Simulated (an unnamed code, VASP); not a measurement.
**TiSi2 in VASP and in the unnamed code**

```
CELL_PARAMETERS angstrom
0.00000 4.11752 4.26290
2.38951 0.00000 4.26290
2.38951 4.11752 0.00000
ATOMIC_POSITIONS crystal
Ti 0.75000 0.75000 0.75000
Ti 0.50000 0.50000 0.50000
Si 0.41257 0.08743 0.41257
Si 0.08743 0.41257 0.08743
Si 0.16257 0.83743 0.16257
Si 0.83743 0.16257 0.83743
```

Alike in both runs: functional PBE; k mesh 7 × 7 × 7; occupations fermi-dirac, width 0.05 eV; no spin polarisation; Hubbard terms Ti d U = 1.0 eV.

```csv
,VASP,unnamed code
version,VASP 6.6.1,unnamed code
potentials or method,"VASP PAW PBE potentials, release 64 (Ti_sv, Si)",unnamed-code PAW
plane-wave cutoff (eV),520,420
valence electrons in the cell,40,40
task,single point,band structure
```

|  | VASP | unnamed code | unnamed code less VASP |
| --- | --- | --- | --- |
| gap on the k mesh at the Fermi level (eV) | none | none | - |
| pressure (GPa) | 3.3 | 2.8 | -0.43 |
| traceless stress, the component that is largest in VASP (GPa) | -1.33 | -1.14 | +0.185 |
| rms of the force components (eV/Å) | 0.006 | 0.004 | -0.0024 |

The programs project onto different local orbitals, so the same U acts differently, and such runs can settle in different states. Atom by atom the forces differ by 0.002 eV/Å (rms over components). A gap of «none» marks a metal or a gap that the smearing closes.

Run times:

- unnamed code: 12 s of wall time on 2 threads of an Arm Neoverse V2, started by `dft run input.yaml --threads 2 --pin off --max-ram 5632MiB --backend cpu --events-out ev --progress --plain --runs-dir out`.

Each run was timed once on a host shared with other jobs, which can slow it. A time includes anything else that the run computed. The unnamed code was a development build. These times show the scale of the cost.
